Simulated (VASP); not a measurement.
# Bi2O (antifluorite type) (Fm-3m) in VASP: a series of runs, part 2 of 2

VASP 6.6.1.

### Step 3. Single point, PBE

This run uses another cell than the first one, of 24.01 Å³/atom.

The input, INCAR:

```
ALGO = Normal
EDIFF = 1E-6
ENCUT = 520
GGA = PE
ISIF = 2
ISMEAR = -1
LASPH = T
LCHARG = F
LREAL = F
LWAVE = F
NBANDS = 25
NELM = 100
PREC = Accurate
SIGMA = 0.06122561905347299
```

The input, KPOINTS:

```
k-points
0
Gamma
  15 15 15
```

The input, POSCAR:

```
Bi2O
1.0
    0.0000000000      3.3024907853      3.3024907853
    3.3024907853      0.0000000000      3.3024907853
    3.3024907853      3.3024907853      0.0000000000
Bi O
2 1
Direct
    0.2500000000      0.2500000000      0.2500000000
    0.7500000000      0.7500000000      0.7500000000
    0.0000000000      0.0000000000      0.0000000000
```

Potentials or basis: VASP PAW PBE potentials, release 64 (Bi_d, O).

Started as:

```sh
$ cat potpaw_PBE.64/Bi_d/POTCAR potpaw_PBE.64/O/POTCAR > POTCAR
$ mpirun -np 1 vasp_std > vasp.out
```

OUTCAR:

```text
EDIFF = 1E-6
   ENCUT = 520
   GGA = PE
   ISIF = 2
   ISMEAR = -1
   LASPH = T
   LREAL = F
   NELM = 100
   PREC = Accurate

 ion  position               nearest neighbor table
   1  0.250  0.250  0.250-   3 2.86   3 2.86   3 2.86   3 2.86   2 3.30   2 3.30   2 3.30   2 3.30
                             2 3.30   2 3.30
   2  0.750  0.750  0.750-   3 2.86   3 2.86   3 2.86   3 2.86   1 3.30   1 3.30   1 3.30   1 3.30
                             1 3.30   1 3.30
   3  0.000  0.000  0.000-   2 2.86   2 2.86   2 2.86   1 2.86   2 2.86   1 2.86   1 2.86   1 2.86

  LATTYP: Found a face centered cubic cell.
 ALAT       =     6.6049815706

  Lattice vectors:

 A1 = (   0.0000000000,   3.3024907853,   3.3024907853)
 A2 = (   3.3024907853,   0.0000000000,   3.3024907853)
 A3 = (   3.3024907853,   3.3024907853,   0.0000000000)

Analysis of symmetry for initial positions (statically):
=====================================================================
 Subroutine PRICEL returns:
 Original cell was already a primitive cell.

 Routine SETGRP: Setting up the symmetry group for a
 face centered cubic supercell.

 Subroutine GETGRP returns: Found 48 space group operations
 (whereof 48 operations were pure point group operations)
 out of a pool of 48 trial point group operations.

The static configuration has the point symmetry O_h .

Analysis of symmetry for dynamics (positions and initial velocities):
=====================================================================
 Subroutine PRICEL returns:
 Original cell was already a primitive cell.

 Routine SETGRP: Setting up the symmetry group for a
 face centered cubic supercell.

 Subroutine GETGRP returns: Found 48 space group operations
 (whereof 48 operations were pure point group operations)
 out of a pool of 48 trial point group operations.

The dynamic configuration has the point symmetry O_h .
[... 109 lines left out ...]
   POTIM  = 0.5000    time-step for ionic-motion
   TEBEG  =    0.0;   TEEND  =   0.0 temperature during run
   PSTRESS=    0.0 pullay stress
   NELECT =      36.0000    total number of electrons
   NUPDOWN=      -1.0000    fix difference up-down
   EMIN   =  10.00;   EMAX   =-10.00  energy-range for DOS
   EFERMI =   0.00;   METHOD = LEGACY
   ISMEAR =    -1;   SIGMA  =   0.06  broadening in eV -4-tet -1-fermi 0-gaus
   EFERMI_NEDOS =   21; number of points for ismear=-14 and -15
   IALGO  =     38    algorithm
   IMIX   =      4    mixing-type and parameters
     AMIX     =   0.40;   BMIX     =  1.00
     AMIX_MAG =   1.60;   BMIX_MAG =  1.00
  volume/ion in A,a.u.               =      24.01       162.04
  Fermi-wavevector in a.u.,A,eV,Ry     =   1.299144  2.455027 22.963585  1.687776
  Thomas-Fermi vector in A             =   2.430427
   LORBIT       =      0    0 simple, 1 ext, 2 COOP (PROOUT), +10 PAW based schemes
   GGA     = PE    functional components
   LHFCALC =     F    Hartree Fock is set to
   AEXX    =    0.0000 exact exchange contribution
   IVDW    =     0    specifies the selected vdW correction
   LEPSILON=     F    determine dielectric tensor
   LRPA    =     F    only Hartree local field effects (RPA)
 non-spin polarized calculation
  energy-cutoff  :      520.00
  volume of cell :       72.04
 maximum number of plane-waves:      1958
   NGX = 17   NGY = 17   NGZ = 17

 number of electron      35.9999996 magnetization

 Free energy of the ion-electron system (eV)
  ---------------------------------------------------
  ext. energy  EPLUGINS =         0.00000000
  ---------------------------------------------------
  free energy    TOTEN  =       -12.30677592 eV

  energy without entropy =      -12.27689508  energy(sigma->0) =      -12.29183550

 E-fermi :   6.7456     XC(G=0): -10.2303

 val. band max:        6.7434625757   @ k =   0.4667   0.2000   0.0000
 cond. band min:       6.7478454190   @ k =   0.4000   0.2667   0.0000
 fundamental gap:      0.0043828432
 Fermi energy:         6.7456146300

 k-point     1 :       0.0000    0.0000    0.0000
  band No.  band energies     occupation
      1     -16.4270      2.00000
      2     -16.4270      2.00000
      3     -16.2878      2.00000
      4     -16.2878      2.00000
      5     -16.2878      2.00000
      6     -16.1377      2.00000
[... 661 lines left out ...]
     24      14.6998      0.00000
     25      14.9803      0.00000

 [... further k-points ...]
[... 5 lines left out ...]
  --------------------------------------------------------------------------------------
  -------------------------------------------------------------------------------------
  Total       -1.1546820     -1.1546820     -1.1546820     -0.0000000      0.0000000      0.0000000
  in kB      -25.6813679    -25.6813679    -25.6813679     -0.0000000      0.0000000      0.0000000
  external PRESSURE =     -25.6813679 kB  Pullay stress =       0.0000000 kB

 VOLUME and BASIS-vectors are now :
 -----------------------------------------------------------------------------
  energy-cutoff  :      520.00
  volume of cell :       72.04
      direct lattice vectors                 reciprocal lattice vectors
     0.000000000  3.302490785  3.302490785    -0.151400877  0.151400877  0.151400877
     3.302490785  0.000000000  3.302490785     0.151400877 -0.151400877  0.151400877
     3.302490785  3.302490785  0.000000000     0.151400877  0.151400877 -0.151400877

 POSITION                                       TOTAL-FORCE (eV/Angst)
 -----------------------------------------------------------------------------------
      1.65125      1.65125      1.65125        -0.000000     -0.000000     -0.000000
      4.95374      4.95374      4.95374         0.000000      0.000000      0.000000
      0.00000      0.00000      0.00000         0.000000      0.000000      0.000000
 -----------------------------------------------------------------------------------
    total drift:                                0.000000      0.000000      0.000000

  FREE ENERGIE OF THE ION-ELECTRON SYSTEM (eV)
  ---------------------------------------------------
  free  energy   TOTEN  =       -12.3067759186 eV

  energy  without entropy=      -12.2768950807  energy(sigma->0) =      -12.29183550
```

OSZICAR:

```text
N       E                     dE             d eps       ncg     rms          rms(c)
DAV:   1     0.371457303447E+03    0.37146E+03   -0.18892E+04  6000   0.177E+03
DAV:   2     0.240872363008E+02   -0.34737E+03   -0.33858E+03  6203   0.456E+02
DAV:   3    -0.136847793928E+02   -0.37772E+02   -0.36731E+02  7339   0.159E+02
DAV:   4    -0.151230539544E+02   -0.14383E+01   -0.14315E+01  6806   0.326E+01
DAV:   5    -0.151795564442E+02   -0.56502E-01   -0.56497E-01  8851   0.616E+00    0.100E+01
DAV:   6    -0.140878297360E+02    0.10917E+01   -0.15581E+01  8030   0.267E+01    0.124E+01
DAV:   7    -0.124002139002E+02    0.16876E+01   -0.12662E+01  7443   0.121E+01    0.192E+00
DAV:   8    -0.127936659875E+02   -0.39345E+00   -0.10936E+00  7217   0.476E+00    0.342E+00
DAV:   9    -0.124885615798E+02    0.30510E+00   -0.98363E-01  7425   0.693E+00    0.396E+00
DAV:  10    -0.123093294775E+02    0.17923E+00   -0.52849E-01  6234   0.332E+00    0.556E-01
DAV:  11    -0.123066905695E+02    0.26389E-02   -0.22086E-02  7261   0.951E-01    0.774E-02
DAV:  12    -0.123067858587E+02   -0.95289E-04   -0.77157E-04  7223   0.195E-01    0.377E-02
DAV:  13    -0.123068042073E+02   -0.18349E-04   -0.92619E-05  8228   0.575E-02    0.246E-02
DAV:  14    -0.123067781580E+02    0.26049E-04   -0.59814E-05  7361   0.459E-02    0.120E-02
DAV:  15    -0.123067764114E+02    0.17466E-05   -0.12202E-05  5465   0.190E-02    0.237E-03
DAV:  16    -0.123067759186E+02    0.49286E-06   -0.75901E-07  3507   0.776E-03
   1 F= -.12306776E+02 E0= -.12291835E+02  d E =-.298808E-01
```

stdout:

```text
POSCAR found type information on POSCAR BiO
 POSCAR found :  2 types and       3 ions
 scaLAPACK will be used
 LDA part: xc-table for (Slater+PW92), standard interpolation
 POSCAR, INCAR and KPOINTS ok, starting setup
 FFT: planning ... GRIDC
 FFT: planning ... GRID_SOFT
 FFT: planning ... GRID
 WAVECAR not read
 entering main loop
```

It took 2.8 min on 1 thread of Oxide Virtual Turin-like, shared host; peak memory 0.29 GiB.

What came out:

| Item | Value |
| --- | --- |
| Free energy | -12.3068 eV |
| Pressure | -2.6 GPa |
| Band gap on the k mesh | zero (bands 18 and 19 overlap by 1.79 eV) |

Levels at points of the mesh, in eV from the Fermi level:
```csv
k point,band 16,band 17,band 18,band 19,band 20,band 21
"(0.00, 0.00, 0.00)",-2.78,-1.42,-1.42,-1.42,3.43,3.43
```

Caveat: spin-orbit coupling is left out, which moves the levels of the heavy elements.

### Step 4. Single point, PBE

This run uses another cell than the first one, of 24.01 Å³/atom.

The input, INCAR:

```
SYSTEM = Bi2O
PREC     = Accurate       ! precision mode
ENCUT    = 520            ! plane-wave cutoff, eV
EDIFF    = 1E-6           ! SCF threshold, eV
ISMEAR   = -1             ! smearing method
SIGMA    = 0.06122561905347299 ! smearing width, eV
LREAL    = .FALSE.        ! projectors in reciprocal space
LASPH    = .TRUE.         ! aspherical terms in the spheres
NELM     = 80             ! most SCF steps
ALGO     = Normal         ! electronic algorithm
ISIF     = 2              ! what is computed and relaxed
LWAVE    = .FALSE.        ! write WAVECAR
LCHARG   = .FALSE.        ! write CHGCAR
GGA      = PE             ! functional
NBANDS   = 25             ! bands
```

The input, KPOINTS:

```
regular mesh
0
G
  15 15 15
  0 0 0
```

POSCAR is that of step 3.

Started as:

```sh
$ cat potpaw_PBE.64/Bi_d/POTCAR potpaw_PBE.64/O/POTCAR > POTCAR
$ mpirun -np 1 vasp_std > vasp.out
```

Run time: 3 min. Hardware: 1 thread of Oxide Virtual Turin-like, shared host; peak memory 0.3 GiB.

It converged, with:

```yaml
Free_energy: -12.3068 eV
Pressure: -2.6 GPa
Band_gap_on_the_k_mesh: zero (bands 18 and 19 overlap by 1.79 eV)
```

Levels at points of the mesh, in eV from the Fermi level:
```csv
k point,band 15,band 16,band 17,band 18,band 19,band 20,band 21,band 22
"(0.00, 0.00, 0.00)",-2.78,-2.78,-1.42,-1.42,-1.42,3.43,3.43,3.43
```

Caveat: spin-orbit coupling is left out, which moves the levels of the heavy elements.
